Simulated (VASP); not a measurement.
# Na3Al in VASP: a series of runs

Runs on Na3Al. Level: PBE. Tasks: single point.

Program: VASP 6.6.1. These are calculated values, not measurements. Logs are shortened: lines on timing, memory, paths and dates and some standing lists are left out, and cuts for length are marked.

### 1 The cell of the first run

Symmetry: Fm-3m, No. 225, cubic system. The conventional cell has a = 7.816 Å, b = 7.816 Å, c = 7.816 Å, α = 90.00°, β = 90.00°, γ = 90.00°. Al (site symmetry m-3m) has 14 Na at 3.38 to 3.91 Å within 4.4 Å. Na (site symmetry m-3m) has 8 Na at 3.38 Å and 6 Al at 3.91 Å within 4.4 Å. Within 4.4 Å of Na (site symmetry -43m) lie 4 Al at 3.38 Å and 10 Na at 3.38 to 3.91 Å.

### 2 Single point, PBE

File INCAR:

```
PREC = Accurate ; ENCUT = 520
EDIFF = 1E-7 ; ISMEAR = -1
SIGMA = 0.05 ; LREAL = False
LASPH = True ; NELM = 60
ALGO = Normal ; ISIF = 2
LWAVE = False ; LCHARG = False
GGA = PE ; NBANDS = 20
```

File KPOINTS:

```
Automatic mesh
0
Gamma
  6 6 6
```

File POSCAR:

```
Na3Al
1.0
    0.0000000000      3.9081800268      3.9081800268
    3.9081800268      0.0000000000      3.9081800268
    3.9081800268      3.9081800268      0.0000000000
Al Na
1 3
Direct
    0.0000000000      0.0000000000      0.0000000000
    0.5000000000      0.5000000000      0.5000000000
    0.7500000000      0.7500000000      0.7500000000
    0.2500000000      0.2500000000      0.2500000000
```

Potentials or basis: VASP PAW PBE potentials, release 64 (Al, Na_pv).

Run with:

```
$ cat potpaw_PBE.64/Al/POTCAR potpaw_PBE.64/Na_pv/POTCAR > POTCAR
$ mpirun -np 1 vasp_std > vasp.out
```

OUTCAR:

```text
PREC = Accurate
   ENCUT = 520
   EDIFF = 1E-7
   ISMEAR = -1
   LREAL = False
   LASPH = True
   NELM = 60
   ISIF = 2
   GGA = PE

 ion  position               nearest neighbor table
   1  0.000  0.000  0.000-
   2  0.500  0.500  0.500-
   3  0.750  0.750  0.750-
   4  0.250  0.250  0.250-

  LATTYP: Found a face centered cubic cell.
 ALAT       =     7.8163600536

  Lattice vectors:

 A1 = (   0.0000000000,   3.9081800268,   3.9081800268)
 A2 = (   3.9081800268,   0.0000000000,   3.9081800268)
 A3 = (   3.9081800268,   3.9081800268,   0.0000000000)

Analysis of symmetry for initial positions (statically):
=====================================================================
 Subroutine PRICEL returns:
 Original cell was already a primitive cell.

 Routine SETGRP: Setting up the symmetry group for a
 face centered cubic supercell.

 Subroutine GETGRP returns: Found 48 space group operations
 (whereof 48 operations were pure point group operations)
 out of a pool of 48 trial point group operations.

The static configuration has the point symmetry O_h .

Analysis of symmetry for dynamics (positions and initial velocities):
=====================================================================
 Subroutine PRICEL returns:
 Original cell was already a primitive cell.

 Routine SETGRP: Setting up the symmetry group for a
 face centered cubic supercell.

 Subroutine GETGRP returns: Found 48 space group operations
 (whereof 48 operations were pure point group operations)
 out of a pool of 48 trial point group operations.

The dynamic configuration has the point symmetry O_h .

 Subroutine INISYM returns: Found 48 space group operations
 (whereof 48 operations are pure point group operations),
 and found     1 'primitive' translations

----------------------------------------------------------------------------------------

                                     Primitive cell

  volume of cell :     119.3861

  direct lattice vectors                    reciprocal lattice vectors
     0.000000000  3.908180027  3.908180027    -0.127936788  0.127936788  0.127936788
     3.908180027  0.000000000  3.908180027     0.127936788 -0.127936788  0.127936788
     3.908180027  3.908180027  0.000000000     0.127936788  0.127936788 -0.127936788

  length of vectors
     5.527001198  5.527001198  5.527001198     0.221593017  0.221593017  0.221593017

  position of ions in fractional coordinates (direct lattice)
     0.000000000  0.000000000  0.000000000
     0.500000000  0.500000000  0.500000000
     0.750000000  0.750000000  0.750000000
     0.250000000  0.250000000  0.250000000

  ion indices of the primitive-cell ions
   primitive index   ion index
                 1           1
                 2           2
                 3           3
                 4           4

----------------------------------------------------------------------------------------

 KPOINTS: Automatic mesh

Automatic generation of k-mesh.
 Grid dimensions read from file:
 generate k-points for:    6    6    6

 Generating k-lattice:

  Cartesian coordinates                     Fractional coordinates (reciprocal lattice)
    -0.021322798  0.021322798  0.021322798     0.166666667  0.000000000  0.000000000
     0.021322798 -0.021322798  0.021322798     0.000000000  0.166666667  0.000000000
     0.021322798  0.021322798 -0.021322798     0.000000000  0.000000000  0.166666667

  Length of vectors
     0.036932170  0.036932170  0.036932170

  Shift w.r.t. Gamma in fractional coordinates (k-lattice)
     0.000000000  0.000000000  0.000000000

 Subroutine IBZKPT returns following result:
 ===========================================

 Found     16 irreducible k-points:

 Following reciprocal coordinates:
            Coordinates               Weight
  0.000000  0.000000  0.000000      1.000000
  0.166667  0.000000  0.000000      8.000000
  0.333333  0.000000  0.000000      8.000000
  0.500000  0.000000  0.000000      4.000000
  0.166667  0.166667  0.000000      6.000000
  0.333333  0.166667  0.000000     24.000000
[... 8 lines left out ...]
 -0.333333  0.333333  0.166667     24.000000
 -0.333333  0.500000  0.166667     12.000000
   k-points           NKPTS =     16   k-points in BZ     NKDIM =     16   number of bands    NBANDS=     20
   number of dos      NEDOS =    301   number of ions     NIONS =      4
   total plane-waves  NPLWV =  74088
   dimension x,y,z NGX =    42 NGY =   42 NGZ =   42
   dimension x,y,z NGXF=    84 NGYF=   84 NGZF=   84
   ions per type =               1   3
   NGX,Y,Z   is equivalent  to a cutoff of  12.63, 12.63, 12.63 a.u.
   NGXF,Y,Z  is equivalent  to a cutoff of  25.27, 25.27, 25.27 a.u.
 SYSTEM =  unknown system
   PREC   = accura    normal or accurate (medium, high low for compatibility)
   ISTART =      0    job   : 0-new  1-cont  2-samecut
   ICHARG =      2    charge: 1-file 2-atom 10-const
   ISPIN  =      1    spin polarized calculation?
   LNONCOLLINEAR =      F non collinear calculations
   LSORBIT =      F    spin-orbit coupling
   LASPH  =      T    aspherical Exc in radial PAW
   ENCUT  =  520.0 eV  38.22 Ry    6.18 a.u.  10.28 10.28 10.28*2*pi/ulx,y,z
   NELM   =     60;   NELMIN=  2; NELMDL= -5     # of ELM steps
   EDIFF  = 0.1E-06   stopping-criterion for ELM
   LREAL  =      F    real-space projection
   EDIFFG = 0.1E-05   stopping-criterion for IOM
   NSW    =      0    number of steps for IOM
   IBRION =     -1    ionic relax: 0-MD 1-quasi-New 2-CG
   NFREE  =      0    steps in history (QN), initial steepest desc. (CG)
   ISIF   =      2    stress and relaxation
   ISYM   =      2    0-nonsym 1-usesym 2-fastsym
   POTIM  = 0.5000    time-step for ionic-motion
   TEBEG  =    0.0;   TEEND  =   0.0 temperature during run
   PSTRESS=    0.0 pullay stress
   NELECT =      24.0000    total number of electrons
   NUPDOWN=      -1.0000    fix difference up-down
   EMIN   =  10.00;   EMAX   =-10.00  energy-range for DOS
   EFERMI =   0.00;   METHOD = LEGACY
   ISMEAR =    -1;   SIGMA  =   0.05  broadening in eV -4-tet -1-fermi 0-gaus
   EFERMI_NEDOS =   21; number of points for ismear=-14 and -15
   IALGO  =     38    algorithm
   IMIX   =      4    mixing-type and parameters
     AMIX     =   0.40;   BMIX     =  1.00
     AMIX_MAG =   1.60;   BMIX_MAG =  1.00
  volume/ion in A,a.u.               =      29.85       201.41
  Fermi-wavevector in a.u.,A,eV,Ry     =   0.959019  1.812284 12.513524  0.919718
  Thomas-Fermi vector in A             =   2.088178
   LORBIT       =      0    0 simple, 1 ext, 2 COOP (PROOUT), +10 PAW based schemes
   GGA     = PE    functional components
   LHFCALC =     F    Hartree Fock is set to
   AEXX    =    0.0000 exact exchange contribution
   IVDW    =     0    specifies the selected vdW correction
   LEPSILON=     F    determine dielectric tensor
   LRPA    =     F    only Hartree local field effects (RPA)
 non-spin polarized calculation
  energy-cutoff  :      520.00
  volume of cell :      119.39
 maximum number of plane-waves:      3250
 NGX is ok and might be reduce to    42
   NGX = 21   NGY = 21   NGZ = 21

 number of electron      24.0000024 magnetization

 Free energy of the ion-electron system (eV)
  ---------------------------------------------------
  ext. energy  EPLUGINS =         0.00000000
  ---------------------------------------------------
  free energy    TOTEN  =        -6.98646074 eV

  energy without entropy =       -6.96055867  energy(sigma->0) =       -6.97350971

 E-fermi :   1.2337     XC(G=0):  -7.3482

 val. band max:        1.2151720125   @ k =   0.5000   0.3333   0.0000
 cond. band min:       1.2487871190   @ k =   0.5000   0.3333   0.1667
 fundamental gap:      0.0336151065
 Fermi energy:         1.2337085068

 k-point     1 :       0.0000    0.0000    0.0000
  band No.  band energies     occupation
      1     -23.5415      2.00000
      2     -23.5415      2.00000
      3     -23.5415      2.00000
      4     -23.1130      2.00000
      5     -23.1130      2.00000
      6     -23.1130      2.00000
[... 12 lines left out ...]
     19       6.0257      0.00000
     20       6.5175      0.00000

 k-point     2 :       0.1667    0.0000    0.0000
  band No.  band energies     occupation
      1     -23.5416      2.00000
      2     -23.5416      2.00000
      3     -23.5416      2.00000
      4     -23.1123      2.00000
      5     -23.1123      2.00000
      6     -23.1121      2.00000
[... 12 lines left out ...]
     19       5.3184      0.00000
     20       6.1724      0.00000

 k-point     3 :       0.3333    0.0000    0.0000
  band No.  band energies     occupation
      1     -23.5418      2.00000
      2     -23.5418      2.00000
      3     -23.5417      2.00000
      4     -23.1103      2.00000
      5     -23.1103      2.00000
      6     -23.1101      2.00000
[... 12 lines left out ...]
     19       6.1691      0.00000
     20       6.4828      0.00000

 k-point     4 :       0.5000    0.0000    0.0000
  band No.  band energies     occupation
      1     -23.5419      2.00000
      2     -23.5419      2.00000
      3     -23.5417      2.00000
      4     -23.1084      2.00000
      5     -23.1081      2.00000
      6     -23.1081      2.00000
[... 12 lines left out ...]
     19       7.7177      0.00000
     20       7.7181      0.00000

 k-point     5 :       0.1667    0.1667    0.0000
  band No.  band energies     occupation
      1     -23.5417      2.00000
      2     -23.5417      2.00000
      3     -23.5414      2.00000
      4     -23.1130      2.00000
      5     -23.1130      2.00000
      6     -23.1100      2.00000
[... 12 lines left out ...]
     19       6.2911      0.00000
     20       6.9316      0.00000
[... 169 lines left out ...]
      6     -23.1128      2.00000
[... 12 lines left out ...]
     19       8.0322      0.00000
     20       8.6127      0.00000

 k-point    14 :       0.5000    0.3333    0.1667
  band No.  band energies     occupation
      1     -23.5422      2.00000
      2     -23.5420      2.00000
      3     -23.5415      2.00000
      4     -23.1135      2.00000
      5     -23.1119      2.00000
      6     -23.1101      2.00000
[... 12 lines left out ...]
     19       7.5629      0.00000
     20       8.0716      0.00000

 k-point    15 :      -0.3333    0.3333    0.1667
  band No.  band energies     occupation
      1     -23.5423      2.00000
      2     -23.5418      2.00000
      3     -23.5418      2.00000
      4     -23.1141      2.00000
      5     -23.1129      2.00000
      6     -23.1076      2.00000
[... 12 lines left out ...]
     19       7.2936      0.00000
     20       8.5232      0.00000

 k-point    16 :      -0.3333    0.5000    0.1667
  band No.  band energies     occupation
      1     -23.5424      2.00000
      2     -23.5421      2.00000
      3     -23.5414      2.00000
      4     -23.1155      2.00000
      5     -23.1134      2.00000
      6     -23.1101      2.00000
[... 12 lines left out ...]
     19       7.9135      0.00000
     20       8.6315      0.00000

------------------------ aborting loop because EDIFF is reached ----------------------------------------

  FORCE on cell =-STRESS in cart. coord.  units (eV):
  Direction    XX          YY          ZZ          XY          YZ          ZX
  --------------------------------------------------------------------------------------
  -------------------------------------------------------------------------------------
  Total       -0.4818731     -0.4818731     -0.4818731     -0.0000000     -0.0000000      0.0000000
  in kB       -6.4668029     -6.4668029     -6.4668029     -0.0000000     -0.0000000      0.0000000
  external PRESSURE =      -6.4668029 kB  Pullay stress =       0.0000000 kB

 VOLUME and BASIS-vectors are now :
 -----------------------------------------------------------------------------
  energy-cutoff  :      520.00
  volume of cell :      119.39
      direct lattice vectors                 reciprocal lattice vectors
     0.000000000  3.908180027  3.908180027    -0.127936788  0.127936788  0.127936788
     3.908180027  0.000000000  3.908180027     0.127936788 -0.127936788  0.127936788
     3.908180027  3.908180027  0.000000000     0.127936788  0.127936788 -0.127936788

 POSITION                                       TOTAL-FORCE (eV/Angst)
 -----------------------------------------------------------------------------------
      0.00000      0.00000      0.00000        -0.000000     -0.000000      0.000000
      3.90818      3.90818      3.90818        -0.000000     -0.000000      0.000000
      5.86227      5.86227      5.86227        -0.000000      0.000000     -0.000000
      1.95409      1.95409      1.95409         0.000000      0.000000      0.000000
 -----------------------------------------------------------------------------------
    total drift:                               -0.000000     -0.000000      0.000000

  FREE ENERGIE OF THE ION-ELECTRON SYSTEM (eV)
  ---------------------------------------------------
  free  energy   TOTEN  =        -6.9864607405 eV

  energy  without entropy=       -6.9605586706  energy(sigma->0) =       -6.97350971
```

Run time: 24 s. Hardware: 1 thread of AMD EPYC 9R14 (Zen 4), shared host; peak memory 0.22 GiB.

What came out:

```yaml
Free_energy: -6.9865 eV
Pressure: -0.6 GPa
Band_gap_on_the_k_mesh: zero (band 12 reaches 2.28 eV, above the bottom of band 13 at 0.43 eV)
```

### 3 Single point, PBE (atoms moved at random)

File INCAR:

```
SYSTEM = Na3Al
  PREC = Accurate
  ENCUT = 520
  EDIFF = 1E-7
  ISMEAR = -1
  SIGMA = 0.05
  LREAL = .False.
  LASPH = .True.
  NELM = 60
  ALGO = Fast
  ISIF = 2
  LWAVE = .False.
  LCHARG = .True.
  GGA = PE
  LELF = .True.
  LVHAR = .True.
  NBANDS = 20
```

File KPOINTS:

```
Automatic mesh
0
Gamma
  6 6 6
  0 0 0
```

File POSCAR:

```
Na3Al
1.0
    0.0000000000      3.8330040000      3.8330040000
    3.8330040000      0.0000000000      3.8330040000
    3.8330040000      3.8330040000      0.0000000000
Al Na
1 3
Direct
    0.0002820000     -0.0024460000     -0.0067520000
    0.5210860000      0.4816040000      0.5008330000
    0.7436490000      0.7519860000      0.7477850000
    0.2635610000      0.2492930000      0.2522080000
```

Potentials or basis: VASP PAW PBE potentials, release 64 (Al, Na_pv).

Run with:

```
$ cat potpaw_PBE.64/Al/POTCAR potpaw_PBE.64/Na_pv/POTCAR > POTCAR
$ mpirun -np 1 vasp_std > vasp.out
```

OUTCAR:

```text
SYSTEM = Na3Al
   PREC = Accurate
   ENCUT = 520
   EDIFF = 1E-7
   ISMEAR = -1
   LREAL = .False.
   LASPH = .True.
   NELM = 60
   ISIF = 2
   GGA = PE

 ion  position               nearest neighbor table
   1  0.000  0.998  0.993-
   2  0.521  0.482  0.501-
   3  0.744  0.752  0.748-
   4  0.264  0.249  0.252-

  LATTYP: Found a face centered cubic cell.
 ALAT       =     7.6660080000

  Lattice vectors:
[... 195 lines left out ...]
      4     -22.8285      2.00000
      5     -22.8264      2.00000
      6     -22.8232      2.00000
[... 541 lines left out ...]
     19       7.1801      0.00000
     20       7.4220      0.00000

 [... further k-points ...]
[... 5 lines left out ...]
  --------------------------------------------------------------------------------------
  -------------------------------------------------------------------------------------
  Total        0.1138520      0.1295216      0.1277907      0.0120225      0.0085305      0.0260226
  in kB        1.6195834      1.8424900      1.8178672      0.1710249      0.1213493      0.3701802
  external PRESSURE =       1.7599802 kB  Pullay stress =       0.0000000 kB

 VOLUME and BASIS-vectors are now :
 -----------------------------------------------------------------------------
  energy-cutoff  :      520.00
  volume of cell :      112.63
      direct lattice vectors                 reciprocal lattice vectors
     0.000000000  3.833004000  3.833004000    -0.130445990  0.130445990  0.130445990
     3.833004000  0.000000000  3.833004000     0.130445990 -0.130445990  0.130445990
     3.833004000  3.833004000  0.000000000     0.130445990  0.130445990 -0.130445990

 POSITION                                       TOTAL-FORCE (eV/Angst)
 -----------------------------------------------------------------------------------
      7.63075      3.80820      3.82471         0.042087      0.047701      0.026910
      3.76568      3.91702      3.84331         0.070688     -0.069833      0.012379
      5.74863      5.71667      5.73277        -0.054132      0.085804      0.027174
      1.92226      1.97694      1.96577        -0.058643     -0.063672     -0.066463
 -----------------------------------------------------------------------------------
    total drift:                                0.000645      0.000102      0.000431

  FREE ENERGIE OF THE ION-ELECTRON SYSTEM (eV)
  ---------------------------------------------------
  free  energy   TOTEN  =        -6.9851947538 eV

  energy  without entropy=       -6.9590376979  energy(sigma->0) =       -6.97211623
```

It took 2.9 min on 1 thread of AMD EPYC 9R14 (Zen 4), shared host; peak memory 0.33 GiB.

What came out:

```
Free energy            : -6.9852 eV
Pressure               : 0.2 GPa
Largest force          : 0.109 eV/Å
Band gap on the k mesh : zero (band 12 reaches 2.55 eV, above the bottom of band 13 at 0.64 eV)
```

Forces in eV/Å, atoms in the order of the input:
```
Al   0.042  0.048  0.027
Na   0.071 -0.070  0.012
Na  -0.054  0.086  0.027
Na  -0.059 -0.064 -0.066
```

Caveat: the cell differs from its parent crystal (atoms moved at random).
